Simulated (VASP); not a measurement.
Runs of VASP 6.6.1 on Pd. The structure is that of space group Pm-3m (No. 221), or close to it. The cells are those of the table. 

| task | cell | cutoff (eV) | gap on the mesh (eV) | pressure (GPa) |
| --- | --- | --- | --- | --- |
| electric field gradients | a = 2.613 Å, 1 atom | 520 | none | -0.3 |
| single point | a = 2.626, b = 2.626, c = 2.587 Å, 1 atom | 520 | none | -0.3 |
| electric field gradients | a = 2.639, b = 2.639, c = 2.561 Å, 1 atom | 520 | none | 0.0 |
| single point | a = 2.639, b = 2.639, c = 2.561 Å, 1 atom | 520 | none | 0.0 |
| electric field gradients | a = 2.595 Å, 1 atom | 520 | none | (a) |
| single point | a = 2.613 Å, 1 atom | 500 | none | -0.3 |
| electric field gradients | a = 2.647 Å, 1 atom | 520 | none | -4.6 |
| single point | a = 2.613 Å, 1 atom | 520 | none | -0.3 |
| relaxation of cell and atoms | relaxed from a = 2.562 Å, 1 atom | 500 | none | 0.0 |
| electric field gradients | a = 2.578 Å, 1 atom | 520 | none | 5.1 |

Alike in all rows: level PBE; potentials or basis VASP PAW PBE potentials, release 64 (Pd); no spin polarisation; k mesh 13 × 13 × 13; smearing fermi-dirac 0.03 eV.

Estimate the missing entries.

(a) 2.2.

A k mesh can miss the band edges, and the runs leave out spin-orbit coupling on Pd.

A gap of «none» marks levels without a gap at the run's occupations.

Cost: 10 timed runs behind this needed 13 to 92 s of wall time each (median 18 s), on one MPI rank of AMD EPYC 9R45 (Zen 5) or Intel Xeon 8259CL. Of these: PBE single point (4 runs), 13 to 18 s each; PBE cell relaxation, 92 s. Launch command: `mpirun -np 1 vasp_std > vasp.out`. Each time covers all that its run computed. The hosts were shared with other jobs, which can slow a run.
